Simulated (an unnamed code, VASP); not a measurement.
Two plane-wave programs on Li2MgSiTe4

```
Li Mg Si Te
1.0
    -3.15841    3.15841    5.89649
     3.15841   -3.15841    5.89649
     3.15841    3.15841   -5.89649
Li Mg Si Te
2 1 1 4
Direct
  0.00000 0.00000 0.00000
  0.75000 0.25000 0.50000
  0.25000 0.75000 0.50000
  0.50000 0.50000 0.00000
  0.14585 0.60509 0.99090
  0.39491 0.38581 0.54076
  0.61419 0.15495 0.00910
  0.84505 0.85415 0.45924
```

Alike in both runs: task single point; functional PBE; k mesh 6 × 6 × 6; no spin polarisation.

|  | VASP | unnamed code |
| --- | --- | --- |
| version | VASP 6.6.1 | unnamed code |
| potentials or method | VASP PAW PBE potentials, release 64 (Li_sv, Mg, Si, Te) | plane waves, PAW |
| plane-wave cutoff (eV) | 520 | 420 |
| occupations | gaussian, width 0.01 eV | fixed |
| valence electrons in the cell | 36 | 84 |

The unnamed code gave:

- gap on the k mesh at the Fermi level (eV): 1.87
- rms of the force components (eV/Å): 0.137

Q: Estimate VASP's values.

A: gap on the k mesh at the Fermi level (eV): 1.88; rms of the force components (eV/Å): 0.145.

Atom by atom the forces differ by 0.009 eV/Å (rms over components). VASP's potentials hold 36 valence electrons a cell and the unnamed code's 84, so a difference there can come from the potentials and not from the codes.

Neither program's run includes spin-orbit coupling. Noted on VASP's run: the cutoff is under 1.25 times that of the potentials, so the pressure is a little rough.

Cost of the runs:

- unnamed code: 19 s of wall time on 2 threads of an Arm Neoverse V2, started by `dft run input.yaml --threads 2 --pin off --max-ram 3686MiB --backend cpu --events-out ev --progress --plain --runs-dir out`.

Each run was timed once on a shared host, so it is rough. A time includes anything else that the run computed. The unnamed code was a development build. These times show the scale of the cost.
